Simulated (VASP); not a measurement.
The system is SiRu.

```
CELL_PARAMETERS angstrom
2.91249 0.00000 0.00000
0.00000 2.91249 0.00000
0.00000 0.00000 2.91249
ATOMIC_POSITIONS crystal
Si 0.50000 0.50000 0.50000
Ru 0.00000 0.00000 0.00000
```

Base run:

* Program: VASP 6.6.1
* Functional: r2SCAN
* Potentials or basis: VASP PAW PBE potentials, release 64 (Si, Ru_pv)
* Cutoff: 550 eV
* k mesh: 8 × 8 × 8
* Occupations: fermi-dirac, width 0.02 eV
* Spin: no spin polarisation

Its results: band gap on the k mesh zero (bands 9 and 10 overlap by 1.34 eV); pressure 0.8 GPa.

Problem. The run is repeated on the same cell with these changes: functional from r2SCAN to PBE; cutoff from 550 eV to 500 eV. What comes out?

Solution. Band gap on the k mesh zero (bands 9 and 10 overlap by 1.33 eV); pressure 6.0 GPa.

Caveats: the PAW data sets were made with another functional, which shifts forces and pressure a little (at least some runs); the cell stands under pressure (at least some runs).

Wall-clock times with 2 atoms in the input: PBE single point, 5.5 s; r2SCAN single point, 22 s. They ran on one MPI rank of Intel Xeon Platinum 8488C (Sapphire Rapids). Launch command: `mpirun -np 1 vasp_std > vasp.out`. Each time covers all that its run computed. The hosts were shared, so the times are rough.
